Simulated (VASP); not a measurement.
# CdTe in VASP: further runs

CdTe is run at these levels: PBE+D3(BJ); tasks: single point.

Everything below comes from runs of VASP 6.6.1. Logs are shortened: lines on timing, memory, paths and dates and some standing lists are left out, and cuts for length are marked.

## 1. The cell of the first run

The cell holds a slab with vacuum, 4 atoms: a = 4.680 Å, b = 4.680 Å, c = 18.560 Å, α = 90.00°, β = 90.00°, γ = 120.00°.

## 2. Single point, PBE+D3(BJ)

Input file INCAR:

```
PREC = Accurate ; ENCUT = 400
EDIFF = 1E-6 ; ISMEAR = 0
SIGMA = 0.05 ; LREAL = False
LASPH = True ; NELM = 120
ALGO = Normal ; ISIF = 2
LWAVE = False ; LCHARG = False
LDIPOL = True ; IDIPOL = 3
DIPOL = 0.5 0.5 0.375 ; GGA = PE
IVDW = 12 ; NBANDS = 26
GGA_COMPAT = False ; NELMDL = -8
```

Input file KPOINTS:

```
regular mesh
0
Gamma
  6 6 1
```

Input file POSCAR:

```
CdTe
1.0
    4.6795460501      0.0000000000      0.0000000000
   -2.3397730250      4.0526057576      0.0000000000
    0.0000000000      0.0000000000     18.5599064158
Cd Te
2 2
Direct
    0.3333333333      0.6666666667      0.2710117764
    0.0000000000      1.0000000000      0.5070018245
    0.6666666667      0.3333333333      0.2424581191
    0.3333333333      0.6666666667      0.4784481672
```

Potentials or basis: VASP PAW PBE potentials, release 64 (Cd, Te).

Started as:

```console
cat potpaw_PBE.64/Cd/POTCAR potpaw_PBE.64/Te/POTCAR > POTCAR
mpirun -np 1 vasp_std > vasp.out
```

OUTCAR:

```text
PREC = Accurate
   ENCUT = 400
   EDIFF = 1E-6
   ISMEAR = 0
   LREAL = False
   LASPH = True
   NELM = 120
   ISIF = 2
   GGA = PE
   IVDW = 12
   NELMDL = -8
 IVDW          = 12

 ion  position               nearest neighbor table
   1  0.333  0.667  0.271-   3 2.75   3 2.75   3 2.75
   2  0.000  0.000  0.507-   4 2.75   4 2.75   4 2.75
   3  0.667  0.333  0.242-   1 2.75   1 2.75   1 2.75
   4  0.333  0.667  0.478-   2 2.75   2 2.75   2 2.75

  LATTYP: Found a hexagonal cell.
 ALAT       =     4.6795460501
 C/A-ratio  =     3.9661766798

  Lattice vectors:

 A1 = (   4.6795460501,   0.0000000000,   0.0000000000)
 A2 = (  -2.3397730250,   4.0526057576,   0.0000000000)
 A3 = (   0.0000000000,   0.0000000000,  18.5599064158)

Analysis of symmetry for initial positions (statically):
=====================================================================
 Subroutine PRICEL returns:
 Original cell was already a primitive cell.

 Routine SETGRP: Setting up the symmetry group for a
 hexagonal supercell.

 Subroutine GETGRP returns: Found  6 space group operations
 (whereof  6 operations were pure point group operations)
 out of a pool of 24 trial point group operations.

The static configuration has the point symmetry C_3v.

Analysis of symmetry for dynamics (positions and initial velocities):
=====================================================================
 Subroutine PRICEL returns:
 Original cell was already a primitive cell.

 Routine SETGRP: Setting up the symmetry group for a
 hexagonal supercell.

 Subroutine GETGRP returns: Found  6 space group operations
 (whereof  6 operations were pure point group operations)
 out of a pool of 24 trial point group operations.

The dynamic configuration has the point symmetry C_3v.

 Subroutine INISYM returns: Found  6 space group operations
 (whereof  6 operations are pure point group operations),
 and found     1 'primitive' translations

----------------------------------------------------------------------------------------

                                     Primitive cell

  volume of cell :     351.9767

  direct lattice vectors                    reciprocal lattice vectors
     4.679546050  0.000000000  0.000000000     0.213695942  0.123377409  0.000000000
    -2.339773025  4.052605758  0.000000000     0.000000000  0.246754819  0.000000000
     0.000000000  0.000000000 18.559906416     0.000000000  0.000000000  0.053879582

  length of vectors
     4.679546050  4.679546050 18.559906416     0.246754819  0.246754819  0.053879582

  position of ions in fractional coordinates (direct lattice)
     0.333333333  0.666666667  0.271011776
     0.000000000  0.000000000  0.507001825
     0.666666667  0.333333333  0.242458119
     0.333333333  0.666666667  0.478448167

  ion indices of the primitive-cell ions
   primitive index   ion index
                 1           1
                 2           2
                 3           3
                 4           4

----------------------------------------------------------------------------------------

 KPOINTS: regular mesh

Automatic generation of k-mesh.
 Grid dimensions read from file:
 generate k-points for:    6    6    1

 Generating k-lattice:

  Cartesian coordinates                     Fractional coordinates (reciprocal lattice)
     0.035615990  0.020562902  0.000000000     0.166666667  0.000000000  0.000000000
     0.000000000  0.041125803  0.000000000     0.000000000  0.166666667  0.000000000
     0.000000000  0.000000000  0.053879582     0.000000000  0.000000000  1.000000000

  Length of vectors
     0.041125803  0.041125803  0.053879582

  Shift w.r.t. Gamma in fractional coordinates (k-lattice)
     0.000000000  0.000000000  0.000000000

 Subroutine IBZKPT returns following result:
 ===========================================

 Found      7 irreducible k-points:

 Following reciprocal coordinates:
            Coordinates               Weight
  0.000000  0.000000  0.000000      1.000000
  0.166667  0.000000  0.000000      6.000000
  0.333333 -0.000000  0.000000      6.000000
  0.500000 -0.000000  0.000000      3.000000
  0.166667  0.166667  0.000000      6.000000
  0.333333  0.166667  0.000000     12.000000
  0.333333  0.333333  0.000000      2.000000
   k-points           NKPTS =      7   k-points in BZ     NKDIM =      7   number of bands    NBANDS=     26
   number of dos      NEDOS =    301   number of ions     NIONS =      4
   total plane-waves  NPLWV = 129024
   dimension x,y,z NGX =    32 NGY =   32 NGZ =  126
   dimension x,y,z NGXF=    64 NGYF=   64 NGZF=  252
   ions per type =               2   2
   NGX,Y,Z   is equivalent  to a cutoff of  11.37, 11.37, 11.29 a.u.
   NGXF,Y,Z  is equivalent  to a cutoff of  22.74, 22.74, 22.57 a.u.
 SYSTEM =  unknown system
   PREC   = accura    normal or accurate (medium, high low for compatibility)
   ISTART =      0    job   : 0-new  1-cont  2-samecut
   ICHARG =      2    charge: 1-file 2-atom 10-const
   ISPIN  =      1    spin polarized calculation?
   LNONCOLLINEAR =      F non collinear calculations
   LSORBIT =      F    spin-orbit coupling
   LASPH  =      T    aspherical Exc in radial PAW
   ENCUT  =  400.0 eV  29.40 Ry    5.42 a.u.   7.63  7.63 30.27*2*pi/ulx,y,z
   NELM   =    120;   NELMIN=  2; NELMDL= -8     # of ELM steps
   EDIFF  = 0.1E-05   stopping-criterion for ELM
   LREAL  =      F    real-space projection
   EDIFFG = 0.1E-04   stopping-criterion for IOM
   NSW    =      0    number of steps for IOM
   IBRION =     -1    ionic relax: 0-MD 1-quasi-New 2-CG
   NFREE  =      0    steps in history (QN), initial steepest desc. (CG)
   ISIF   =      2    stress and relaxation
   ISYM   =      2    0-nonsym 1-usesym 2-fastsym
   POTIM  = 0.5000    time-step for ionic-motion
   TEBEG  =    0.0;   TEEND  =   0.0 temperature during run
   PSTRESS=    0.0 pullay stress
   NELECT =      36.0000    total number of electrons
   NUPDOWN=      -1.0000    fix difference up-down
   EMIN   =  10.00;   EMAX   =-10.00  energy-range for DOS
   EFERMI =   0.00;   METHOD = LEGACY
   ISMEAR =     0;   SIGMA  =   0.05  broadening in eV -4-tet -1-fermi 0-gaus
   EFERMI_NEDOS =   21; number of points for ismear=-14 and -15
   IALGO  =     38    algorithm
   IMIX   =      4    mixing-type and parameters
     AMIX     =   0.40;   BMIX     =  1.00
     AMIX_MAG =   1.60;   BMIX_MAG =  1.00
  volume/ion in A,a.u.               =      87.99       593.81
  Fermi-wavevector in a.u.,A,eV,Ry     =   0.765604  1.446782  7.975055  0.586150
  Thomas-Fermi vector in A             =   1.865761
   LORBIT       =      0    0 simple, 1 ext, 2 COOP (PROOUT), +10 PAW based schemes
   GGA     = PE    functional components
   LHFCALC =     F    Hartree Fock is set to
   AEXX    =    0.0000 exact exchange contribution
   IVDW    =    12    specifies the selected vdW correction
   LEPSILON=     F    determine dielectric tensor
   LRPA    =     F    only Hartree local field effects (RPA)
 non-spin polarized calculation
 Gauss-broadening in eV      SIGMA  =   0.05
  energy-cutoff  :      400.00
  volume of cell :      351.98
 maximum number of plane-waves:      6421
 NGX is ok and might be reduce to    32
   NGX = 15   NGY = 15   NGZ = 61

 number of electron      35.9999998 magnetization

 dipolmoment           0.000000      0.000000     -0.196999 electrons x Angstroem

 Free energy of the ion-electron system (eV)
  ---------------------------------------------------
  ext. energy  EPLUGINS =         0.00000000
  ---------------------------------------------------
  free energy    TOTEN  =        -8.69788902 eV

  energy without entropy =       -8.69788829  energy(sigma->0) =       -8.69788865

 E-fermi :  -1.8623     XC(G=0):  -4.0854

 val. band max:       -2.0068089235   @ k =   0.0000   0.0000   0.0000
 cond. band min:      -1.7236287497   @ k =   0.0000   0.0000   0.0000
 fundamental gap:      0.2831801738
 Fermi energy:        -1.8623221404

 k-point     1 :       0.0000    0.0000    0.0000
  band No.  band energies     occupation
      1     -13.4937      2.00000
      2     -12.3707      2.00000
      3     -11.1170      2.00000
      4     -11.1170      2.00000
      5     -10.8524      2.00000
      6     -10.8524      2.00000
[... 18 lines left out ...]
     25       2.9536      0.00000
     26       3.3228      0.00000

 k-point     2 :       0.1667    0.0000    0.0000
  band No.  band energies     occupation
      1     -13.4226      2.00000
      2     -12.2993      2.00000
      3     -11.0868      2.00000
      4     -11.0834      2.00000
      5     -10.8648      2.00000
      6     -10.8529      2.00000
[... 18 lines left out ...]
     25       2.9661      0.00000
     26       3.2787      0.00000

 k-point     3 :       0.3333   -0.0000    0.0000
  band No.  band energies     occupation
      1     -13.2825      2.00000
      2     -12.1586      2.00000
      3     -11.0259      2.00000
      4     -10.9996      2.00000
      5     -10.8833      2.00000
      6     -10.8514      2.00000
[... 18 lines left out ...]
     25       3.8867      0.00000
     26       4.3005      0.00000

 k-point     4 :       0.5000   -0.0000    0.0000
  band No.  band energies     occupation
      1     -13.2146      2.00000
      2     -12.0905      2.00000
      3     -10.9962      2.00000
      4     -10.9595      2.00000
      5     -10.8855      2.00000
      6     -10.8487      2.00000
[... 18 lines left out ...]
     25       4.5137      0.00000
     26       4.5610      0.00000

 k-point     5 :       0.1667    0.1667    0.0000
  band No.  band energies     occupation
      1     -13.3172      2.00000
      2     -12.1934      2.00000
      3     -11.0512      2.00000
      4     -11.0136      2.00000
      5     -10.8793      2.00000
      6     -10.8535      2.00000
[... 18 lines left out ...]
     25       3.2424      0.00000
     26       3.8178      0.00000

 k-point     6 :       0.3333    0.1667    0.0000
  band No.  band energies     occupation
      1     -13.2147      2.00000
      2     -12.0907      2.00000
      3     -11.0021      2.00000
      4     -10.9595      2.00000
      5     -10.8875      2.00000
      6     -10.8549      2.00000
[... 18 lines left out ...]
     25       3.8065      0.00000
     26       4.4007      0.00000

 k-point     7 :       0.3333    0.3333    0.0000
  band No.  band energies     occupation
      1     -13.1818      2.00000
      2     -12.0577      2.00000
      3     -10.9808      2.00000
      4     -10.9535      2.00000
      5     -10.8873      2.00000
      6     -10.8649      2.00000
[... 18 lines left out ...]
     25       3.8082      0.00000
     26       4.0920      0.00000

------------------------ aborting loop because EDIFF is reached ----------------------------------------

 vacuum level on the upper side and lower side of the slab       (xc-potential included)        -1.120         0.689

 Edisp (eV)   -0.82400

 E8    (eV) :    -0.3798

  FORCE on cell =-STRESS in cart. coord.  units (eV):
  Direction    XX          YY          ZZ          XY          YZ          ZX
  --------------------------------------------------------------------------------------
  -------------------------------------------------------------------------------------
  Total      -0.10855    -0.10855    -1.19911    -0.00000    -0.00000    -0.00000
  in kB      -0.49412    -0.49412    -5.45827    -0.00000    -0.00000    -0.00000
  external pressure =       -2.15 kB  Pullay stress =        0.00 kB

 VOLUME and BASIS-vectors are now :
 -----------------------------------------------------------------------------
  energy-cutoff  :      400.00
  volume of cell :      351.98
      direct lattice vectors                 reciprocal lattice vectors
     4.679546050  0.000000000  0.000000000     0.213695942  0.123377409  0.000000000
    -2.339773025  4.052605758  0.000000000     0.000000000  0.246754819  0.000000000
     0.000000000  0.000000000 18.559906416     0.000000000  0.000000000  0.053879582

 POSITION                                       TOTAL-FORCE (eV/Angst)
 -----------------------------------------------------------------------------------
     -0.00000      2.70174      5.02995         0.000000     -0.000000      0.221537
      0.00000      0.00000      9.40991         0.000000      0.000000     -0.063520
      2.33977      1.35087      4.50000        -0.000000     -0.000000      0.010101
     -0.00000      2.70174      8.87995         0.000000      0.000000     -0.168118
 -----------------------------------------------------------------------------------
    total drift:                                0.000000      0.000000      0.001365

  FREE ENERGIE OF THE ION-ELECTRON SYSTEM (eV)
  ---------------------------------------------------
  free  energy   TOTEN  =        -9.5218874715 eV

  energy  without entropy=       -9.5218867443  energy(sigma->0) =       -9.52188711

 vacuum level on the upper side and lower side of the slab         1.683         3.552
```

Wall time 3.1 min (1 thread of Intel Xeon 8481C, shared host); peak memory 0.36 GiB.

What came out:

```yaml
Free_energy: -9.5219 eV
Largest_force: 0.222 eV/Å
Band_gap_on_the_k_mesh: 0.28 eV
Dispersion_energy_per_atom: -0.206 eV
```

Forces in eV/Å, atoms in the order of the input:
```
Cd   0.000  0.000  0.222
Cd   0.000  0.000 -0.064
Te   0.000  0.000  0.010
Te   0.000  0.000 -0.168
```

Caveat: semilocal functionals underestimate gaps, and a narrow one can read as zero; spin-orbit coupling is left out, which moves the levels of the heavy elements.

## 3. Single point, PBE+D3(BJ)

Input file INCAR:

```
SYSTEM = CdTe
PREC = Accurate
ENCUT = 400
EDIFF = 1E-6
ISMEAR = 0
SIGMA = 0.05
LREAL = .False.
LASPH = .True.
NELM = 120
ALGO = Normal
ISIF = 2
LWAVE = .False.
LCHARG = .False.
LDIPOL = .True.
IDIPOL = 3
DIPOL = 0.5 0.5 0.375
GGA = PE
IVDW = 12
NBANDS = 26
GGA_COMPAT = .False.
NELMDL = -8
```

Input file KPOINTS:

```
Automatic mesh
0
Gamma
  6 6 1
  0 0 0
```

POSCAR is that of step 2.

Potentials or basis: VASP PAW PBE potentials, release 64 (Cd, Te).

Started as:

```console
cat potpaw_PBE.64/Cd/POTCAR potpaw_PBE.64/Te/POTCAR > POTCAR
mpirun -np 1 vasp_std > vasp.out
```

Run time: 90 s. Hardware: 1 thread of Intel Xeon 8481C, shared host; peak memory 0.36 GiB.

It converged, with:

- Free energy: -9.5219 eV
- Largest force: 0.222 eV/Å
- Band gap on the k mesh: 0.28 eV
- Dispersion energy per atom: -0.206 eV

Forces on the atoms (eV/Å):
```
Cd   0.000  0.000  0.222
Cd   0.000  0.000 -0.064
Te   0.000  0.000  0.010
Te   0.000  0.000 -0.168
```

Levels at points of the mesh, in eV from the valence-band top:
```
           k point  band 15  band 16  band 17  band 18  band 19  band 20  band 21  band 22
(0.00, 0.00, 0.00)    -1.11    -1.11     0.00     0.00     0.28     1.31     2.98     4.29
(0.50, 0.00, 0.00)    -2.19    -1.56    -1.08    -0.36     1.48     2.42     2.67     3.71
```

Caveat: semilocal functionals underestimate gaps, and a narrow one can read as zero; spin-orbit coupling is left out, which moves the levels of the heavy elements.

## 4. Single point, PBE+D3(BJ) (layers slid over each other)

Input file INCAR:

```
SYSTEM = CdTe
ALGO     = Normal         ! electronic algorithm
DIPOL    = 0.5 0.5 0.375
EDIFF    = 1E-6           ! SCF threshold, eV
ENCUT    = 400            ! plane-wave cutoff, eV
GGA      = PE             ! functional
GGA_COMPAT= .FALSE.      
IDIPOL   = 3            
ISIF     = 2              ! what is computed and relaxed
ISMEAR   = 0              ! smearing method
IVDW     = 12             ! dispersion correction
LASPH    = .TRUE.         ! aspherical terms in the spheres
LCHARG   = .FALSE.        ! write CHGCAR
LDIPOL   = .TRUE.       
LREAL    = .FALSE.        ! projectors in reciprocal space
LWAVE    = .FALSE.        ! write WAVECAR
NBANDS   = 26             ! bands
NELM     = 120            ! most SCF steps
NELMDL   = -8           
PREC     = Accurate       ! precision mode
SIGMA    = 0.05           ! smearing width, eV
```

Input file KPOINTS:

```
k-points
0
G
  6 6 1
  0 0 0
```

Input file POSCAR:

```
CdTe
1.0
    4.6795460501      0.0000000000      0.0000000000
   -2.3397730250      4.0526057576      0.0000000000
    0.0000000000      0.0000000000     18.5599064158
Cd Te
2 2
Direct
    0.3333333333      0.6666666667      0.2710117764
    0.3333333333      1.6666666667      0.5070018245
    0.6666666667      0.3333333333      0.2424581191
    0.6666666667      1.3333333333      0.4784481672
```

Started as:

```console
cat potpaw_PBE.64/Cd/POTCAR potpaw_PBE.64/Te/POTCAR > POTCAR
mpirun -np 1 vasp_std > vasp.out
```

Run time: 1.8 min. Hardware: 1 thread of Intel Xeon 8481C, shared host; peak memory 0.36 GiB.

Results (log left out):

* Free energy: -9.3828 eV
* Largest force: 0.089 eV/Å
* Band gap on the k mesh: 0.60 eV (least direct gap 0.63 eV)
* Dispersion energy per atom: -0.207 eV

Forces in eV/Å, atoms in the order of the input:
```
Cd   0.000  0.000  0.057
Cd   0.000  0.000  0.046
Te   0.000  0.000 -0.089
Te   0.000  0.000 -0.015
```

Levels at points of the mesh, in eV from the valence-band top:
```
           k point  band 14  band 15  band 16  band 17  band 18  band 19  band 20  band 21  band 22  band 23
(0.00, 0.00, 0.00)    -1.17    -0.68    -0.68    -0.03    -0.03     0.60     1.30     3.46     4.66     4.66
(0.50, 0.00, 0.00)    -3.71    -1.77    -1.20    -1.11    -0.17     1.85     2.19     3.03     3.85     5.60
```

Caveat: the cell differs from its parent crystal (layers slid over each other); semilocal functionals underestimate gaps, and a narrow one can read as zero; spin-orbit coupling is left out, which moves the levels of the heavy elements.
